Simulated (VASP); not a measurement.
Input of a VASP 6.6.1 run:

INCAR

```
ALGO = Normal ; EDIFF = 1E-6
ENCUT = 600 ; GGA = PE
GGA_COMPAT = False ; ISIF = 2
ISMEAR = 0 ; LASPH = True
LCHARG = False ; LREAL = False
LWAVE = False ; NBANDS = 36
NELM = 120 ; PREC = Accurate
SIGMA = 0.15
```

Contents of KPOINTS:

```
k-points
0
Gamma
  3 3 2
```

File POSCAR:

```
Cd3SO2
1.0
    3.4933846224      0.0000000000      0.0000000000
    0.0000000000      3.4933846224      0.0000000000
    0.0000000000      0.0000000000      8.6623847552
Cd S O
3 1 2
Direct
    0.5000000000      0.5000000000      0.0000000000
    0.0000000000      0.5000000000      0.3708512448
    0.5000000000      0.0000000000      0.6291487552
    0.0000000000      0.0000000000      0.0000000000
    0.0000000000      0.5000000000      0.6344373915
    0.5000000000      0.0000000000      0.3655626085
```

Potentials or basis: VASP PAW PBE potentials, release 64 (Cd, S, O).

Command:

```sh
$ cat potpaw_PBE.64/Cd/POTCAR potpaw_PBE.64/S/POTCAR potpaw_PBE.64/O/POTCAR > POTCAR
$ mpirun -np 1 vasp_std > vasp.out
```

Question: Predict the largest force.

Answer: 0.078 eV/Å.

Question: Estimate the band gap on the k mesh.

Answer: Zero (bands 27 and 28 overlap by 0.32 eV).

Question: Predict the pressure.

Answer: 0.8 GPa.

Stress tensor (GPa, compression positive):
```
0.69 0.00 0.00
0.00 0.69 0.00
0.00 0.00 1.02
```

Caveat: the k points lie up to 0.60 Å⁻¹ apart; semilocal functionals underestimate gaps, and a narrow one can read as zero.

Run time: the PBE single point behind this (6 atoms in its input) took 36 s of wall time on one MPI rank of Intel Xeon (Emerald Rapids). The host was shared with other jobs, which can slow a run.
